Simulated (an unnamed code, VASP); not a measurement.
One calculation of InSe, two programs

File POSCAR:

```
InSe
1.0
    1.9865767768      1.1469506368      8.3833539979
   -1.9865767768      1.1469506368      8.3833539979
    0.0000000000     -2.2939012737      8.3833539979
In Se
2 2
Direct
    0.8886000000      0.8886000000      0.8886000000
    0.0000000000      0.0000000000      0.0000000000
    0.1719000000      0.1719000000      0.1719000000
    0.3835000000      0.3835000000      0.3835000000
```

The input INCAR.step1:

```
SYSTEM = InSe
  PREC = Accurate
  ENCUT = 520
  ISMEAR = -1
  SIGMA = 0.05
  LREAL = .FALSE.
  LASPH = .TRUE.
  NELM = 80
  NBANDS = 27
  GGA = PE
  ALGO = Normal
  EDIFF = 1E-4
  LWAVE = .TRUE.
  LCHARG = .FALSE.
```

INCAR.step2

```
SYSTEM = InSe
  PREC = Accurate
  ENCUT = 520
  EDIFF = 1E-7
  ISMEAR = -1
  SIGMA = 0.05
  LREAL = .FALSE.
  LASPH = .TRUE.
  NELM = 80
  ALGO = Normal
  ISIF = 2
  LWAVE = .FALSE.
  LCHARG = .FALSE.
  METAGGA = R2SCAN
  LMIXTAU = .TRUE.
  NBANDS = 27
  ISTART = 1
```

Contents of KPOINTS:

```
Automatic mesh
0
G
  8 8 8
  0 0 0
```

input.yaml

```yaml
crystal:
  lattice:
    - [1.9865767768, 1.1469506368, 8.3833539979]
    - [-1.9865767768, 1.1469506368, 8.3833539979]
    - [0.0, -2.2939012737, 8.3833539979]
  atoms:
    - { symbol: In, position: [0.8886, 0.8886, 0.8886] }
    - { symbol: In, position: [0.0, 0.0, 0.0] }
    - { symbol: Se, position: [0.1719, 0.1719, 0.1719] }
    - { symbol: Se, position: [0.3835, 0.3835, 0.3835] }
hamiltonian:
  xc: r2scan
  pseudopotentials: { kind: paw }
kpoints:
  mp_grid: { grid: [8, 8, 8] }
scf:
  occupations: { method: fermi_dirac, width: 0.05 }
output:
  forces: true
  stress: true
  eigenvalues: true
```

Alike in both runs: task single point; functional r2SCAN; k mesh 8 × 8 × 8; occupations fermi-dirac, width 0.05 eV; no spin polarisation.

|  | VASP | unnamed code |
| --- | --- | --- |
| version | VASP 6.6.1 | unnamed code |
| potentials or method | VASP PAW PBE potentials, release 64 (In_d, Se) | unnamed-code PAW |
| plane-wave cutoff (eV) | 520 | 500 |
| valence electrons in the cell | 38 | 58 |

```csv
,VASP,unnamed code,unnamed code less VASP
gap on the k mesh at the Fermi level (eV),0.92,0.93,+0.010
least direct gap on the mesh (eV),0.92,0.93,+0.010
pressure (GPa),2.3,2.3,+0.02
"traceless stress, the component that is largest in VASP (GPa)",-0.83,-0.85,-0.017
rms of the force components (eV/Å),0.155,0.149,-0.0068
```

VASP's potentials were made for PBE, not for r2SCAN. Atom by atom the forces differ by 0.007 eV/Å (rms over components). With one functional, cell and mesh, what is left measures potentials, basis and numerics. VASP's potentials hold 38 valence electrons a cell and the unnamed code's 58, so a difference there can come from the potentials and not from the codes.

How long it took:

- unnamed code: 11 s of wall time on 2 threads of an Intel Xeon Platinum 8581C (Emerald Rapids), started by `dft run input.yaml --threads 2 --pin off --max-ram 5120MiB --backend cpu --events-out ev --progress --plain --runs-dir out`.

Each run was timed once on a host shared with other jobs, which can slow it. A run may also have computed things that aren't shown. The unnamed code was a development build. These times show the scale of the cost.
